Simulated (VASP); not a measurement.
Runs of VASP 6.6.1 on Fe. The structure is cubic, space group Im-3m (No. 229). The conventional cell has a = 2.910 Å, b = 2.910 Å, c = 2.910 Å, α = 90.00°, β = 90.00°, γ = 90.00°. Within 3.3 Å of Fe (site symmetry m-3m) lie 14 Fe at 2.52 to 2.91 Å. 

```tsv
spin	fixed moment (μB)	pressure (GPa)	moment (μB)
collinear, ferromagnetic start	-	(b)	2.37
collinear, ferromagnetic start	1.06	(a)	1.06
collinear, zero start	0.0	-29.7	0.00
collinear, ferromagnetic start	1.59	-22.2	1.59
collinear, ferromagnetic start	0.53	-28.0	0.53
collinear, ferromagnetic start	4.24	(c)	4.24
collinear, ferromagnetic start	3.18	9.3	3.18
```

Alike in all rows: task single point; level PBE; potentials or basis VASP PAW PBE potentials, release 64 (Fe); cell as given; k mesh 13 × 13 × 13; cutoff (eV) 600; smearing gaussian 0.1 eV.

**Question.** Fill in the values left out.

**Answer.** (a) -25.4; (b) -11.7; (c) 56.8.

Caveats: the cell stands under tension (at least some runs); the total moment is fixed, so each spin has its own Fermi level and the state may be an excited one (at least some runs); the cell stands under pressure (at least some runs); the total moment is fixed, so each spin has its own Fermi level (at least some runs).

Timing: 7 timed runs behind this (PBE single point) took 25 to 41 s of wall time each (median 30 s), on one MPI rank of Intel Xeon (Emerald Rapids) or Intel Xeon 8481C. Launch command: `mpirun -np 1 vasp_std > vasp.out`. The hosts were shared with other jobs.
